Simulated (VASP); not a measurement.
# Ge (Fd-3m) in VASP: a series of runs

The runs below take Ge through single point, with PBE.

Program: VASP 6.6.1. These are calculated values, not measurements. Logs are shortened: lines on timing, memory, paths and dates and some standing lists are left out, and cuts for length are marked.

### Step 1. The cell of the first run

It takes space group Fd-3m (No. 227, cubic). The conventional cell has a = 5.705 Å, b = 5.705 Å, c = 5.705 Å, α = 90.00°, β = 90.00°, γ = 90.00°. Within 3.3 Å of Ge (site symmetry -43m) lie 4 Ge at 2.47 Å.

### Step 2. Single point, PBE (23.21 Å³/atom)

Input file INCAR:

```
  ALGO = Normal
  EDIFF = 1E-6
  ENCUT = 500
  GGA = PE
  GGA_COMPAT = F
  ISIF = 2
  ISMEAR = 0
  LASPH = T
  LCHARG = T
  LELF = T
  LREAL = F
  LVHAR = T
  LWAVE = F
  NBANDS = 21
  NELM = 120
  PREC = Accurate
  SIGMA = 0.05
```

Input file KPOINTS:

```
k-points
0
Gamma
  6 6 6
```

Input file POSCAR:

```
Ge
1.0
    0.0000000000      2.8522955562      2.8522955562
    2.8522955562      0.0000000000      2.8522955562
    2.8522955562      2.8522955562      0.0000000000
Ge
2
Direct
    0.5000000000      0.5000000000      0.5000000000
    0.7500000000      0.7500000000      0.7500000000
```

Potentials or basis: VASP PAW PBE potentials, release 64 (Ge_d).

On the command line:

```console
$ cat potpaw_PBE.64/Ge_d/POTCAR > POTCAR
$ mpirun -np 1 vasp_std > vasp.out
```

OUTCAR:

```text
EDIFF = 1E-6
   ENCUT = 500
   GGA = PE
   ISIF = 2
   ISMEAR = 0
   LASPH = T
   LREAL = F
   NELM = 120
   PREC = Accurate

 ion  position               nearest neighbor table
   1  0.500  0.500  0.500-   2 2.47   2 2.47   2 2.47   2 2.47
   2  0.750  0.750  0.750-   1 2.47   1 2.47   1 2.47   1 2.47

  LATTYP: Found a face centered cubic cell.
 ALAT       =     5.7045911124

  Lattice vectors:

 A1 = (   0.0000000000,   2.8522955562,   2.8522955562)
 A2 = (   2.8522955562,   0.0000000000,   2.8522955562)
 A3 = (   2.8522955562,   2.8522955562,   0.0000000000)

Analysis of symmetry for initial positions (statically):
=====================================================================
 Subroutine PRICEL returns:
 Original cell was already a primitive cell.

 Routine SETGRP: Setting up the symmetry group for a
 face centered cubic supercell.

 Subroutine GETGRP returns: Found 48 space group operations
 (whereof 24 operations were pure point group operations)
 out of a pool of 48 trial point group operations.

The static configuration has the point symmetry T_d .
 The point group associated with its full space group is O_h .

Analysis of symmetry for dynamics (positions and initial velocities):
=====================================================================
 Subroutine PRICEL returns:
 Original cell was already a primitive cell.

 Routine SETGRP: Setting up the symmetry group for a
 face centered cubic supercell.

 Subroutine GETGRP returns: Found 48 space group operations
 (whereof 24 operations were pure point group operations)
 out of a pool of 48 trial point group operations.

The dynamic configuration has the point symmetry T_d .
 The point group associated with its full space group is O_h .

 Subroutine INISYM returns: Found 48 space group operations
 (whereof 24 operations are pure point group operations),
 and found     1 'primitive' translations

----------------------------------------------------------------------------------------

                                     Primitive cell

  volume of cell :      46.4102

  direct lattice vectors                    reciprocal lattice vectors
     0.000000000  2.852295556  2.852295556    -0.175297402  0.175297402  0.175297402
     2.852295556  0.000000000  2.852295556     0.175297402 -0.175297402  0.175297402
     2.852295556  2.852295556  0.000000000     0.175297402  0.175297402 -0.175297402

  length of vectors
     4.033755059  4.033755059  4.033755059     0.303624006  0.303624006  0.303624006

  position of ions in fractional coordinates (direct lattice)
     0.500000000  0.500000000  0.500000000
     0.750000000  0.750000000  0.750000000

  ion indices of the primitive-cell ions
   primitive index   ion index
                 1           1
                 2           2

----------------------------------------------------------------------------------------

 KPOINTS: k-points

Automatic generation of k-mesh.
 Grid dimensions read from file:
 generate k-points for:    6    6    6

 Generating k-lattice:

  Cartesian coordinates                     Fractional coordinates (reciprocal lattice)
    -0.029216234  0.029216234  0.029216234     0.166666667  0.000000000  0.000000000
     0.029216234 -0.029216234  0.029216234     0.000000000  0.166666667  0.000000000
     0.029216234  0.029216234 -0.029216234     0.000000000  0.000000000  0.166666667

  Length of vectors
     0.050604001  0.050604001  0.050604001

  Shift w.r.t. Gamma in fractional coordinates (k-lattice)
     0.000000000  0.000000000  0.000000000

 Subroutine IBZKPT returns following result:
 ===========================================

 Found     16 irreducible k-points:

 Following reciprocal coordinates:
            Coordinates               Weight
  0.000000  0.000000  0.000000      1.000000
  0.166667  0.000000  0.000000      8.000000
  0.333333  0.000000  0.000000      8.000000
  0.500000  0.000000  0.000000      4.000000
  0.166667  0.166667  0.000000      6.000000
  0.333333  0.166667  0.000000     24.000000
[... 8 lines left out ...]
 -0.333333  0.333333  0.166667     24.000000
 -0.333333  0.500000  0.166667     12.000000
   k-points           NKPTS =     16   k-points in BZ     NKDIM =     16   number of bands    NBANDS=     21
   number of dos      NEDOS =    301   number of ions     NIONS =      2
   total plane-waves  NPLWV =  27000
   dimension x,y,z NGX =    30 NGY =   30 NGZ =   30
   dimension x,y,z NGXF=    60 NGYF=   60 NGZF=   60
   ions per type =               2
   NGX,Y,Z   is equivalent  to a cutoff of  12.36, 12.36, 12.36 a.u.
   NGXF,Y,Z  is equivalent  to a cutoff of  24.73, 24.73, 24.73 a.u.
 SYSTEM =  unknown system
   PREC   = accura    normal or accurate (medium, high low for compatibility)
   ISTART =      0    job   : 0-new  1-cont  2-samecut
   ICHARG =      2    charge: 1-file 2-atom 10-const
   ISPIN  =      1    spin polarized calculation?
   LNONCOLLINEAR =      F non collinear calculations
   LSORBIT =      F    spin-orbit coupling
   LASPH  =      T    aspherical Exc in radial PAW
   ENCUT  =  500.0 eV  36.75 Ry    6.06 a.u.   7.35  7.35  7.35*2*pi/ulx,y,z
   NELM   =    120;   NELMIN=  2; NELMDL= -5     # of ELM steps
   EDIFF  = 0.1E-05   stopping-criterion for ELM
   LREAL  =      F    real-space projection
   EDIFFG = 0.1E-04   stopping-criterion for IOM
   NSW    =      0    number of steps for IOM
   IBRION =     -1    ionic relax: 0-MD 1-quasi-New 2-CG
   NFREE  =      0    steps in history (QN), initial steepest desc. (CG)
   ISIF   =      2    stress and relaxation
   ISYM   =      2    0-nonsym 1-usesym 2-fastsym
   POTIM  = 0.5000    time-step for ionic-motion
   TEBEG  =    0.0;   TEEND  =   0.0 temperature during run
   PSTRESS=    0.0 pullay stress
   NELECT =      28.0000    total number of electrons
   NUPDOWN=      -1.0000    fix difference up-down
   EMIN   =  10.00;   EMAX   =-10.00  energy-range for DOS
   EFERMI =   0.00;   METHOD = LEGACY
   ISMEAR =     0;   SIGMA  =   0.05  broadening in eV -4-tet -1-fermi 0-gaus
   EFERMI_NEDOS =   21; number of points for ismear=-14 and -15
   IALGO  =     38    algorithm
   IMIX   =      4    mixing-type and parameters
     AMIX     =   0.40;   BMIX     =  1.00
     AMIX_MAG =   1.60;   BMIX_MAG =  1.00
  volume/ion in A,a.u.               =      23.21       156.60
  Fermi-wavevector in a.u.,A,eV,Ry     =   1.383321  2.614098 26.035797  1.913577
  Thomas-Fermi vector in A             =   2.507930
   LORBIT       =      0    0 simple, 1 ext, 2 COOP (PROOUT), +10 PAW based schemes
   GGA     = PE    functional components
   LHFCALC =     F    Hartree Fock is set to
   AEXX    =    0.0000 exact exchange contribution
   IVDW    =     0    specifies the selected vdW correction
   LEPSILON=     F    determine dielectric tensor
   LRPA    =     F    only Hartree local field effects (RPA)
 non-spin polarized calculation
 Gauss-broadening in eV      SIGMA  =   0.05
  energy-cutoff  :      500.00
  volume of cell :       46.41
 maximum number of plane-waves:      1243
 NGX is ok and might be reduce to    30

 number of electron      28.0000002 magnetization

 Free energy of the ion-electron system (eV)
  ---------------------------------------------------
  ext. energy  EPLUGINS =         0.00000000
  ---------------------------------------------------
  free energy    TOTEN  =        -8.98445060 eV

  energy without entropy =       -8.98407707  energy(sigma->0) =       -8.98426384

 E-fermi :   4.7795     XC(G=0):  -9.8001

 val. band max:        4.7647448730   @ k =   0.0000   0.0000   0.0000
 cond. band min:       4.8742540152   @ k =   0.5000   0.0000   0.0000
 fundamental gap:      0.1095091423
 Fermi energy:         4.7794970151

 k-point     1 :       0.0000    0.0000    0.0000
  band No.  band energies     occupation
      1     -20.0129      2.00000
      2     -20.0129      2.00000
      3     -20.0129      2.00000
      4     -19.9788      2.00000
      5     -19.9788      2.00000
      6     -19.7811      2.00000
[... 13 lines left out ...]
     20      14.1761      0.00000
     21      14.1761      0.00000

 k-point     2 :       0.1667    0.0000    0.0000
  band No.  band energies     occupation
      1     -20.0239      2.00000
      2     -20.0239      2.00000
      3     -20.0087      2.00000
      4     -19.9625      2.00000
      5     -19.9625      2.00000
      6     -19.7975      2.00000
[... 13 lines left out ...]
     20      13.0792      0.00000
     21      13.0792      0.00000

 k-point     3 :       0.3333    0.0000    0.0000
  band No.  band energies     occupation
      1     -20.0336      2.00000
      2     -20.0336      2.00000
      3     -20.0004      2.00000
      4     -19.9446      2.00000
      5     -19.9446      2.00000
      6     -19.8111      2.00000
[... 13 lines left out ...]
     20      13.6754      0.00000
     21      13.6754      0.00000

 k-point     4 :       0.5000    0.0000    0.0000
  band No.  band energies     occupation
      1     -20.0358      2.00000
      2     -20.0358      2.00000
      3     -19.9961      2.00000
      4     -19.9394      2.00000
      5     -19.9394      2.00000
      6     -19.8143      2.00000
[... 13 lines left out ...]
     20      15.5580      0.00000
     21      15.8562      0.00000

 k-point     5 :       0.1667    0.1667    0.0000
  band No.  band energies     occupation
      1     -20.0218      2.00000
      2     -20.0218      2.00000
      3     -20.0210      2.00000
      4     -19.9641      2.00000
      5     -19.9438      2.00000
      6     -19.8288      2.00000
[... 13 lines left out ...]
     20      13.0769      0.00000
     21      14.6420      0.00000
[... 190 lines left out ...]
     20      16.1309      0.00000
     21      17.4687      0.00000

 k-point    14 :       0.5000    0.3333    0.1667
  band No.  band energies     occupation
      1     -20.0498      2.00000
      2     -20.0468      2.00000
      3     -19.9759      2.00000
      4     -19.9256      2.00000
      5     -19.8936      2.00000
      6     -19.8780      2.00000
[... 13 lines left out ...]
     20      14.5802      0.00000
     21      16.9874      0.00000

 k-point    15 :      -0.3333    0.3333    0.1667
  band No.  band energies     occupation
      1     -20.0592      2.00000
      2     -20.0496      2.00000
      3     -19.9552      2.00000
      4     -19.9086      2.00000
      5     -19.8876      2.00000
      6     -19.8798      2.00000
[... 13 lines left out ...]
     20      16.4061      0.00000
     21      16.4942      0.00000

 k-point    16 :      -0.3333    0.5000    0.1667
  band No.  band energies     occupation
      1     -20.0549      2.00000
      2     -20.0549      2.00000
      3     -19.9362      2.00000
      4     -19.9361      2.00000
      5     -19.8750      2.00000
      6     -19.8750      2.00000
[... 13 lines left out ...]
     20      15.6163      0.00000
     21      17.5373      0.00000

------------------------ aborting loop because EDIFF is reached ----------------------------------------

  FORCE on cell =-STRESS in cart. coord.  units (eV):
  Direction    XX          YY          ZZ          XY          YZ          ZX
  --------------------------------------------------------------------------------------
  -------------------------------------------------------------------------------------
  Total        0.5278803      0.5278803      0.5278803      0.0000000      0.0000000      0.0000000
  in kB       18.2235274     18.2235274     18.2235274      0.0000000      0.0000000      0.0000000
  external PRESSURE =      18.2235274 kB  Pullay stress =       0.0000000 kB

 VOLUME and BASIS-vectors are now :
 -----------------------------------------------------------------------------
  energy-cutoff  :      500.00
  volume of cell :       46.41
      direct lattice vectors                 reciprocal lattice vectors
     0.000000000  2.852295556  2.852295556    -0.175297402  0.175297402  0.175297402
     2.852295556  0.000000000  2.852295556     0.175297402 -0.175297402  0.175297402
     2.852295556  2.852295556  0.000000000     0.175297402  0.175297402 -0.175297402

 POSITION                                       TOTAL-FORCE (eV/Angst)
 -----------------------------------------------------------------------------------
      2.85230      2.85230      2.85230         0.000000      0.000000     -0.000000
      4.27844      4.27844      4.27844        -0.000000     -0.000000      0.000000
 -----------------------------------------------------------------------------------
    total drift:                                0.000000     -0.000000     -0.000000

  FREE ENERGIE OF THE ION-ELECTRON SYSTEM (eV)
  ---------------------------------------------------
  free  energy   TOTEN  =        -8.9844505992 eV

  energy  without entropy=       -8.9840770726  energy(sigma->0) =       -8.98426384
```

Run time: 23 s. Hardware: 1 thread of Intel Xeon 8481C, shared host; peak memory 0.16 GiB.

Results:

| Item | Value |
| --- | --- |
| Free energy | -8.9845 eV |
| Pressure | 1.8 GPa |
| Band gap on the k mesh | zero (filled and empty bands touch) |

Levels at points of the mesh, in eV from the Fermi level:
```csv
k point,band 12,band 13,band 14,band 15,band 16,band 17
"(0.00, 0.00, 0.00)",-0.20,-0.01,-0.01,-0.01,2.53,2.53
"(0.50, 0.00, 0.00)",-7.50,-1.38,-1.38,0.09,3.72,3.72
"(0.50, 0.50, 0.00)",-8.81,-3.00,-3.00,0.77,0.77,9.30
```

Caveat: semilocal functionals underestimate gaps, and a narrow one can read as zero.

[end of part 1 of 2]

The gap in the log of VASP goes by the Fermi energy; the results here count the filled bands.